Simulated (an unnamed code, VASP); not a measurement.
# One calculation of Pd, two programs

```xyz
1
Lattice="0.0000 1.9400 1.9400 1.9400 0.0000 1.9400 1.9400 1.9400 0.0000" Properties=species:S:1:pos:R:3 pbc="T T T"
Pd    0.0000    0.0000    0.0000
```

Alike in both runs: task single point; functional LDA; k mesh 8 × 8 × 8; occupations gaussian, width 0.1 eV; no spin polarisation.

```csv
,VASP,unnamed code
version,VASP 6.6.1,unnamed code
potentials or method,"VASP PAW LDA potentials, release 64 (Pd), cutoff 500 eV","scalar-relativistic, plane waves, PAW"
valence electrons in the cell,10,18
```

The unnamed code gave:

* gap on the k mesh at the Fermi level (eV): none
* pressure (GPa): -5.8

Problem. Which values does VASP return?

Solution. gap on the k mesh at the Fermi level (eV): none; pressure (GPa): -5.4.

LDA's correlation is that of Perdew and Zunger in VASP and of Perdew and Wang (1992) in the unnamed code. A gap of «none» marks a metal or a gap that the smearing closes. VASP's potentials hold 10 valence electrons a cell and the unnamed code's 18, so a difference there can come from the potentials and not from the codes.

How long it took:

|  | VASP | unnamed code |
| --- | --- | --- |
| wall time | not given | 0.39 s |
| run on | 1 core | 2 threads |
| processor | Intel Xeon Platinum 8375C (Ice Lake) | AMD EPYC 7R13 (Zen 3) |
| launch command | `mpirun -np 1 vasp_std > vasp.out` | `dft run input.yaml --threads 2 --pin off --max-ram 32768MiB --backend cpu --events-out ev --progress --plain --runs-dir out` |

Each run was timed once on a host shared with other jobs, which can slow it. A time includes anything else that the run computed. The unnamed code was a development build. These times show the scale of the cost.
